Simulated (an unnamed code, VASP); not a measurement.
## Two plane-wave programs on Hg

```
Hg
1.0
     1.68772   -4.05323    0.00000
     1.68772    4.05323    0.00000
     0.00000    0.00000    4.33560
Hg
2
Direct
  0.86039 0.13961 0.25000
  0.13961 0.86039 0.75000
```

Alike in both runs: functional PBE; k mesh 18 × 18 × 14; occupations gaussian, width 0.1 eV; no spin polarisation.

The unnamed code relaxed the structure, and its values are those at the end. VASP's run is a single point on that final structure, the one shown.

|  | VASP | unnamed code |
| --- | --- | --- |
| version | VASP 6.6.1 | unnamed code |
| potentials or method | VASP PAW PBE potentials, release 64 (Hg) | scalar-relativistic, plane waves, PAW |
| plane-wave cutoff (eV) | 520 | 420 |
| valence electrons in the cell | 24 | 40 |

The unnamed code gave:

- gap on the k mesh at the Fermi level (eV): none
- pressure (GPa): 0.0
- rms of the force components (eV/Å): 0.004

**Question.** Estimate VASP's values.

**Answer.** gap on the k mesh at the Fermi level (eV): none; pressure (GPa): 0.1; rms of the force components (eV/Å): 0.002.

A gap of «none» marks a metal or a gap that the smearing closes. The functional is the same, so the differences come from potentials, cutoffs and numerics. VASP's potentials hold 24 valence electrons a cell and the unnamed code's 40, so a difference there can come from the potentials and not from the codes.

Spin-orbit coupling is off throughout.
